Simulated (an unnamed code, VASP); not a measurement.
Zn2Ga3Si3N8: VASP beside the unnamed code

```xyz
16
Lattice="0.0108 -0.0117 -5.1583 3.2315 5.4612 0.0058 3.1016 -5.3862 -0.0192" Properties=species:S:1:pos:R:3 pbc="T T T"
N     1.4419   -1.0020   -3.1437
N     2.9300   -3.6465   -3.4369
N     3.3133    1.9226   -3.1221
N     4.8585   -0.7872   -3.0774
N     3.1116   -1.9071   -0.5892
N     1.4681    0.9836   -0.5113
N     4.9246    1.0840   -0.8536
N     3.2438    3.6148   -0.7550
Si    3.0857   -3.5826   -0.0698
Si    4.8027    0.9852   -2.6381
Si    3.2421    3.6534   -2.5060
Zn    4.7294   -0.8276   -0.0088
Zn    1.5624    0.9296   -2.5622
Ga    1.5280   -0.9070    0.0425
Ga    3.1914    1.8115   -0.0060
Ga    3.1429   -1.8049   -2.5686
```

Alike in both runs: functional PBE; k mesh 3 × 3 × 3; occupations gaussian, width 0.1 eV; no spin polarisation.

The unnamed code relaxed the structure, and its values are those at the end. VASP's run is a single point on that final structure, the one shown.

```csv
,VASP,unnamed code
version,VASP 6.6.1,unnamed code
potentials or method,"VASP PAW PBE potentials, release 64 (N, Si, Zn, Ga_d)","scalar-relativistic, plane waves, PAW"
plane-wave cutoff (eV),520,420
valence electrons in the cell,115,115
```

VASP gave:

```
gap on the k mesh at the Fermi level (eV) : none
pressure (GPa)                            : 0.2
rms of the force components (eV/Å)        : 0.016
```

Problem. Estimate the unnamed code's values.

Solution. gap on the k mesh at the Fermi level (eV): none; pressure (GPa): 0.0; rms of the force components (eV/Å): 0.004.

A gap of «none» marks a metal or a gap that the smearing closes.

The k mesh is coarse, so the values compare programs but aren't converged.

How long it took:

- unnamed code: 108 s of wall time on 4 threads of an Arm Neoverse N1, started by `dft run input.yaml --threads 4 --pin off --max-ram 9216MiB --backend cpu --events-out ev --progress --plain --runs-dir out`.

Each run was timed once on a host shared with other jobs, which can slow it. The unnamed code's time covers its whole relaxation, of 9 steps. The unnamed code was a development build. These times show the scale of the cost.
